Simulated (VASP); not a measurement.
As:

```
As
1.0
     0.00000    2.87445    2.87445
     2.87445    0.00000    2.87445
     2.87445    2.87445    0.00000
As
2
Cartesian
  -0.7186 -0.7186 -0.7186
  0.7186 0.7186 0.7186
```

This isn't the form of As at room conditions, which is rhombohedral.

```yaml
Program: VASP 6.6.1
Task: relaxation of cell and atoms
Functional: LDA
Potentials_or_basis: VASP PAW LDA potentials, release 64 (As)
Cutoff: 500 eV
k_mesh: 13 × 13 × 13
Occupations: fermi-dirac, width 0.05 eV
Spin: no spin polarisation
```

At the start: pressure 7.8 GPa; volume 23.75 Å³/atom.

**Question.** How do energy, volume and symmetry change on relaxing?

**Answer.** Over 3 steps the energy falls by 63.1 meV/atom and the volume is 26.57 Å³/atom (+11.9 %); space group Fd-3m (No. 227, to 0.1 Å) before and after.

Step by step:
```
step  energy change (eV)  largest force (eV/Å)  pressure (GPa)  volume (Å³)
   1              0.0000                0.0000            7.84        47.50
   2             -0.1030                0.0000           -2.56        55.95
   3             -0.1262                0.0000            0.02        53.15
```

Final structure:
```
As
1.0
     0.00000    2.98414    2.98414
     2.98414    0.00000    2.98414
     2.98414    2.98414    0.00000
As
2
Direct
  0.87500 0.87500 0.87500
  0.12500 0.12500 0.12500
```

Timing: the LDA cell relaxation behind this (2 atoms in its input) took 46 s on one MPI rank of Intel Xeon (Emerald Rapids). Launch command: `mpirun -np 1 vasp_std > vasp.out`. The host was shared, so the time is rough.
